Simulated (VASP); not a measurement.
Set up this calculation in VASP 6.6.1, as the native input.

| Quantity | Value |
| --- | --- |
| Task | single point |
| Functional | PBEsol |
| Potentials or basis | VASP PAW PBE potentials, release 64 (Ba_sv, Ti_sv, O) |
| Cutoff | 600 eV |
| k mesh | 4 × 4 × 4 |
| Occupations | gaussian, width 0.02 eV |
| Spin | no spin polarisation |
| Dipole correction | no |
| Further INCAR settings | ALGO = Normal; EDIFF = 1e-06; NBANDS = 28 |

The structure of BaTiO3 lies in POSCAR:

```
BaTiO3
1.0
    3.9698681065      0.0000000000      0.0000000000
    0.0000000000      3.9698681065      0.0000000000
    0.0000000000      0.0000000000      3.9698681065
Ba Ti O
1 1 3
Direct
    0.5000000000      0.5000000000      0.5000000000
    0.0000000000      0.0000000000      0.0000000000
    0.5000000000      0.0000000000      0.0000000000
    0.0000000000      0.5000000000      0.0000000000
    0.0000000000      0.0000000000      0.5000000000
```

The input as run:

INCAR

```
PREC = Accurate ; ENCUT = 600
EDIFF = 1E-6 ; ISMEAR = 0
SIGMA = 0.02 ; LREAL = F
LASPH = T ; NELM = 120
ALGO = Normal ; ISIF = 2
LWAVE = F ; LCHARG = F
GGA = PS ; NBANDS = 28
GGA_COMPAT = F
```

KPOINTS

```
Automatic mesh
0
Gamma
  4 4 4
```

Potentials or basis: VASP PAW PBE potentials, release 64 (Ba_sv, Ti_sv, O).

Command:

```sh
$ cat potpaw_PBE.64/Ba_sv/POTCAR potpaw_PBE.64/Ti_sv/POTCAR potpaw_PBE.64/O/POTCAR > POTCAR
$ mpirun -np 1 vasp_std > vasp.out
```

Results of the run:

```json
{
  "Pressure": "1.9 GPa",
  "Band gap on the k mesh": "1.73 eV (least direct gap 1.85 eV)"
}
```

Caveat: the PAW data sets were made with another functional, which shifts forces and pressure a little; spin-orbit coupling is left out, which moves the levels of the heavy elements.

It took 15 s on 1 thread of Intel Xeon 8481C (shared host), peak memory 0.18 GiB.
